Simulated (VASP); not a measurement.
# KF (Fm-3m) in VASP: single point with r2SCAN

Aim: the single point of KF with r2SCAN.

Program: VASP 6.6.1. These are calculated values, not measurements. Logs are shortened: lines on timing, memory, paths and dates and some standing lists are left out, and cuts for length are marked.

## Step 1: The cell of the first run

The structure is cubic, space group Fm-3m (No. 225). Conventional cell: a = 5.307 Å, b = 5.307 Å, c = 5.307 Å, α = 90.00°, β = 90.00°, γ = 90.00°. Within 3.5 Å of K (site symmetry m-3m) lie 6 F at 2.65 Å. F (site symmetry m-3m) has 6 K at 2.65 Å within 3.5 Å.

## Step 2: Single point, r2SCAN

POSCAR reads:

```
KF
1.0
    0.0000000000      2.6532857073      2.6532857073
    2.6532857073      0.0000000000      2.6532857073
    2.6532857073      2.6532857073      0.0000000000
K F
1 1
Direct
    0.0000000000      0.0000000000      0.0000000000
    0.5000000000      0.5000000000      0.5000000000
```

INCAR.step1 reads:

```
SYSTEM = KF
  ALGO = Normal
  EDIFF = 1E-5
  ENCUT = 660
  GGA = PE
  GGA_COMPAT = .FALSE.
  ISMEAR = 0
  LASPH = .TRUE.
  LCHARG = .FALSE.
  LREAL = .FALSE.
  LWAVE = .TRUE.
  NBANDS = 15
  NELM = 120
  PREC = Accurate
  SIGMA = 0.02
```

INCAR.step2 reads:

```
SYSTEM = KF
  ALGO = Normal
  EDIFF = 1E-6
  ENCUT = 660
  GGA_COMPAT = .FALSE.
  ISIF = 2
  ISMEAR = 0
  ISTART = 1
  LASPH = .TRUE.
  LCHARG = .FALSE.
  LMIXTAU = .TRUE.
  LREAL = .FALSE.
  LWAVE = .FALSE.
  METAGGA = R2SCAN
  NBANDS = 15
  NELM = 120
  PREC = Accurate
  SIGMA = 0.02
```

KPOINTS reads:

```
k-points
0
G
  8 8 8
  0 0 0
```

Potentials or basis: VASP PAW PBE potentials, release 64 (K_sv, F).

Run with:

```sh
cat potpaw_PBE.64/K_sv/POTCAR potpaw_PBE.64/F/POTCAR > POTCAR
cp INCAR.step1 INCAR
mpirun -np 1 vasp_std > vasp.out
cp INCAR.step2 INCAR
mpirun -np 1 vasp_std > vasp.out
```

OUTCAR:

```text
SYSTEM = KF
   EDIFF = 1E-6
   ENCUT = 660
   ISIF = 2
   ISMEAR = 0
   ISTART = 1
   LASPH = .TRUE.
   LREAL = .FALSE.
   METAGGA = R2SCAN
   NELM = 120
   PREC = Accurate

 ion  position               nearest neighbor table
   1  0.000  0.000  0.000-   2 2.65   2 2.65   2 2.65   2 2.65   2 2.65   2 2.65
   2  0.500  0.500  0.500-   1 2.65   1 2.65   1 2.65   1 2.65   1 2.65   1 2.65

  LATTYP: Found a face centered cubic cell.
 ALAT       =     5.3065714146

  Lattice vectors:

 A1 = (   0.0000000000,   2.6532857073,   2.6532857073)
 A2 = (   2.6532857073,   0.0000000000,   2.6532857073)
 A3 = (   2.6532857073,   2.6532857073,   0.0000000000)

Analysis of symmetry for initial positions (statically):
=====================================================================
 Subroutine PRICEL returns:
 Original cell was already a primitive cell.

 Routine SETGRP: Setting up the symmetry group for a
 face centered cubic supercell.

 Subroutine GETGRP returns: Found 48 space group operations
 (whereof 48 operations were pure point group operations)
 out of a pool of 48 trial point group operations.

The static configuration has the point symmetry O_h .

Analysis of symmetry for dynamics (positions and initial velocities):
=====================================================================
 Subroutine PRICEL returns:
 Original cell was already a primitive cell.

 Routine SETGRP: Setting up the symmetry group for a
 face centered cubic supercell.

 Subroutine GETGRP returns: Found 48 space group operations
 (whereof 48 operations were pure point group operations)
 out of a pool of 48 trial point group operations.

The dynamic configuration has the point symmetry O_h .

 Subroutine INISYM returns: Found 48 space group operations
 (whereof 48 operations are pure point group operations),
 and found     1 'primitive' translations

----------------------------------------------------------------------------------------

                                     Primitive cell

  volume of cell :      37.3579

  direct lattice vectors                    reciprocal lattice vectors
     0.000000000  2.653285707  2.653285707    -0.188445594  0.188445594  0.188445594
     2.653285707  0.000000000  2.653285707     0.188445594 -0.188445594  0.188445594
     2.653285707  2.653285707  0.000000000     0.188445594  0.188445594 -0.188445594

  length of vectors
     3.752312632  3.752312632  3.752312632     0.326397343  0.326397343  0.326397343

  position of ions in fractional coordinates (direct lattice)
     0.000000000  0.000000000  0.000000000
     0.500000000  0.500000000  0.500000000

  ion indices of the primitive-cell ions
   primitive index   ion index
                 1           1
                 2           2

----------------------------------------------------------------------------------------

 KPOINTS: k-points

Automatic generation of k-mesh.
 Grid dimensions read from file:
 generate k-points for:    8    8    8

 Generating k-lattice:

  Cartesian coordinates                     Fractional coordinates (reciprocal lattice)
    -0.023555699  0.023555699  0.023555699     0.125000000  0.000000000  0.000000000
     0.023555699 -0.023555699  0.023555699     0.000000000  0.125000000  0.000000000
     0.023555699  0.023555699 -0.023555699     0.000000000  0.000000000  0.125000000

  Length of vectors
     0.040799668  0.040799668  0.040799668

  Shift w.r.t. Gamma in fractional coordinates (k-lattice)
     0.000000000  0.000000000  0.000000000

 Subroutine IBZKPT returns following result:
 ===========================================

 Found     29 irreducible k-points:

 Following reciprocal coordinates:
            Coordinates               Weight
  0.000000  0.000000  0.000000      1.000000
  0.125000  0.000000  0.000000      8.000000
  0.250000  0.000000  0.000000      8.000000
  0.375000  0.000000  0.000000      8.000000
  0.500000  0.000000  0.000000      4.000000
  0.125000  0.125000  0.000000      6.000000
[... 16 lines left out ...]
  0.500000  0.250000  0.125000     48.000000
 -0.375000  0.250000  0.125000     24.000000
 [... further k-points ...]
   k-points           NKPTS =     29   k-points in BZ     NKDIM =     29   number of bands    NBANDS=     15
   number of dos      NEDOS =    301   number of ions     NIONS =      2
   total plane-waves  NPLWV =  32768
   dimension x,y,z NGX =    32 NGY =   32 NGZ =   32
   dimension x,y,z NGXF=    64 NGYF=   64 NGZF=   64
   ions per type =               1   1
   NGX,Y,Z   is equivalent  to a cutoff of  14.18, 14.18, 14.18 a.u.
   NGXF,Y,Z  is equivalent  to a cutoff of  28.36, 28.36, 28.36 a.u.
 SYSTEM =  KF
   PREC   = accura    normal or accurate (medium, high low for compatibility)
   ISTART =      1    job   : 0-new  1-cont  2-samecut
   ICHARG =      0    charge: 1-file 2-atom 10-const
   ISPIN  =      1    spin polarized calculation?
   LNONCOLLINEAR =      F non collinear calculations
   LSORBIT =      F    spin-orbit coupling
   LASPH  =      T    aspherical Exc in radial PAW
   ENCUT  =  660.0 eV  48.51 Ry    6.96 a.u.   7.86  7.86  7.86*2*pi/ulx,y,z
   NELM   =    120;   NELMIN=  2; NELMDL=  0     # of ELM steps
   EDIFF  = 0.1E-05   stopping-criterion for ELM
   LREAL  =      F    real-space projection
   EDIFFG = 0.1E-04   stopping-criterion for IOM
   NSW    =      0    number of steps for IOM
   IBRION =     -1    ionic relax: 0-MD 1-quasi-New 2-CG
   NFREE  =      0    steps in history (QN), initial steepest desc. (CG)
   ISIF   =      2    stress and relaxation
   ISYM   =      2    0-nonsym 1-usesym 2-fastsym
   POTIM  = 0.5000    time-step for ionic-motion
   TEBEG  =    0.0;   TEEND  =   0.0 temperature during run
   PSTRESS=    0.0 pullay stress
   NELECT =      16.0000    total number of electrons
   NUPDOWN=      -1.0000    fix difference up-down
   EMIN   =  10.00;   EMAX   =-10.00  energy-range for DOS
   EFERMI =   0.00;   METHOD = LEGACY
   ISMEAR =     0;   SIGMA  =   0.02  broadening in eV -4-tet -1-fermi 0-gaus
   EFERMI_NEDOS =   21; number of points for ismear=-14 and -15
   IALGO  =     38    algorithm
   IMIX   =      4    mixing-type and parameters
     AMIX     =   0.40;   BMIX     =  1.00
     AMIX_MAG =   1.60;   BMIX_MAG =  1.00
  volume/ion in A,a.u.               =      18.68       126.05
  Fermi-wavevector in a.u.,A,eV,Ry     =   1.234016  2.331952 20.718892  1.522796
  Thomas-Fermi vector in A             =   2.368723
   LORBIT       =      0    0 simple, 1 ext, 2 COOP (PROOUT), +10 PAW based schemes
   METAGGA = R2SCAN    functional components
   LHFCALC =     F    Hartree Fock is set to
   AEXX    =    0.0000 exact exchange contribution
   IVDW    =     0    specifies the selected vdW correction
   LEPSILON=     F    determine dielectric tensor
   LRPA    =     F    only Hartree local field effects (RPA)
 non-spin polarized calculation
 Gauss-broadening in eV      SIGMA  =   0.02
  energy-cutoff  :      660.00
  volume of cell :       37.36
 maximum number of plane-waves:      1459
   NGX = 15   NGY = 15   NGZ = 15

 number of electron      16.0000001 magnetization

 Free energy of the ion-electron system (eV)
  ---------------------------------------------------
  ext. energy  EPLUGINS =         0.00000000
  ---------------------------------------------------
  free energy    TOTEN  =       -14.97706217 eV

  energy without entropy =      -14.97706217  energy(sigma->0) =      -14.97706217

 E-fermi :  -3.1006     XC(G=0):  -9.0033

 val. band max:       -3.3002618141   @ k =   0.0000   0.0000   0.0000
 cond. band min:       3.6465358310   @ k =   0.0000   0.0000   0.0000
 fundamental gap:      6.9467976450
 Fermi energy:        -3.1005766137

 k-point     1 :       0.0000    0.0000    0.0000
  band No.  band energies     occupation
      1     -30.3601      2.00000
      2     -23.0999      2.00000
      3     -12.8303      2.00000
      4     -12.8303      2.00000
      5     -12.8303      2.00000
      6      -3.3003      2.00000
      7      -3.3003      2.00000
      8      -3.3003      2.00000
      9       3.6465      0.00000
     10       8.2143      0.00000
     11       8.2143      0.00000
     12       8.2143      0.00000
     13      10.1055      0.00000
     14      10.1055      0.00000
     15      14.0362      0.00000

 k-point     2 :       0.1250    0.0000    0.0000
  band No.  band energies     occupation
      1     -30.3449      2.00000
      2     -23.1138      2.00000
      3     -12.8728      2.00000
      4     -12.8357      2.00000
      5     -12.8357      2.00000
      6      -3.4366      2.00000
      7      -3.3535      2.00000
      8      -3.3535      2.00000
      9       4.0866      0.00000
     10       7.9133      0.00000
     11       8.4355      0.00000
     12       8.4355      0.00000
     13      10.2577      0.00000
     14      10.2577      0.00000
     15      14.8727      0.00000

 k-point     3 :       0.2500    0.0000    0.0000
  band No.  band energies     occupation
      1     -30.3080      2.00000
      2     -23.1479      2.00000
      3     -12.9745      2.00000
      4     -12.8486      2.00000
      5     -12.8486      2.00000
      6      -3.7301      2.00000
      7      -3.4799      2.00000
      8      -3.4799      2.00000
      9       5.1791      0.00000
     10       7.5155      0.00000
     11       8.9894      0.00000
     12       8.9894      0.00000
     13      10.7244      0.00000
     14      10.7244      0.00000
     15      16.1907      0.00000
[... 343 lines left out ...]
 k-point    23 :       0.5000    0.2500    0.1250
  band No.  band energies     occupation
      1     -30.2545      2.00000
      2     -23.1684      2.00000
      3     -13.1194      2.00000
      4     -13.0396      2.00000
      5     -12.8967      2.00000
      6      -3.8565      2.00000
      7      -3.6008      2.00000
      8      -3.4535      2.00000
      9       6.6546      0.00000
     10       7.0795      0.00000
     11       9.4490      0.00000
     12      10.2295      0.00000
     13      11.2959      0.00000
     14      12.2788      0.00000
     15      14.2680      0.00000

 k-point    24 :      -0.3750    0.2500    0.1250
  band No.  band energies     occupation
      1     -30.2426      2.00000
      2     -23.1746      2.00000
      3     -13.1660      2.00000
      4     -13.0567      2.00000
      5     -12.9046      2.00000
      6      -3.8627      2.00000
      7      -3.5783      2.00000
      8      -3.5513      2.00000
      9       6.7931      0.00000
     10       7.5169      0.00000
     11       9.4158      0.00000
     12      10.4118      0.00000
     13      11.7884      0.00000
     14      12.8372      0.00000
     15      13.3076      0.00000

 [... further k-points ...]

------------------------ aborting loop because EDIFF is reached ----------------------------------------

  FORCE on cell =-STRESS in cart. coord.  units (eV):
  Direction    XX          YY          ZZ          XY          YZ          ZX
  --------------------------------------------------------------------------------------
  -------------------------------------------------------------------------------------
  Total        0.0418906      0.0418906      0.0418906      0.0000000      0.0000000      0.0000000
  in kB        1.7965750      1.7965750      1.7965750      0.0000000      0.0000000      0.0000000
  external PRESSURE =       1.7965750 kB  Pullay stress =       0.0000000 kB

 VOLUME and BASIS-vectors are now :
 -----------------------------------------------------------------------------
  energy-cutoff  :      660.00
  volume of cell :       37.36
      direct lattice vectors                 reciprocal lattice vectors
     0.000000000  2.653285707  2.653285707    -0.188445594  0.188445594  0.188445594
     2.653285707  0.000000000  2.653285707     0.188445594 -0.188445594  0.188445594
     2.653285707  2.653285707  0.000000000     0.188445594  0.188445594 -0.188445594

 POSITION                                       TOTAL-FORCE (eV/Angst)
 -----------------------------------------------------------------------------------
      0.00000      0.00000      0.00000        -0.000000     -0.000000      0.000000
      2.65329      2.65329      2.65329         0.000000      0.000000      0.000000
 -----------------------------------------------------------------------------------
    total drift:                                0.000000     -0.000000      0.000000

  FREE ENERGIE OF THE ION-ELECTRON SYSTEM (eV)
  ---------------------------------------------------
  free  energy   TOTEN  =       -14.9770621743 eV

  energy  without entropy=      -14.9770621743  energy(sigma->0) =      -14.97706217
```

Wall time 84 s (1 thread of Intel Xeon (Emerald Rapids), shared host); peak memory 0.19 GiB.

Results:

```
Free energy            : -14.9771 eV
Pressure               : 0.2 GPa
Band gap on the k mesh : 6.95 eV
```

Caveat: the PAW data sets were made with another functional, which shifts forces and pressure a little. A k mesh can miss the band edges.
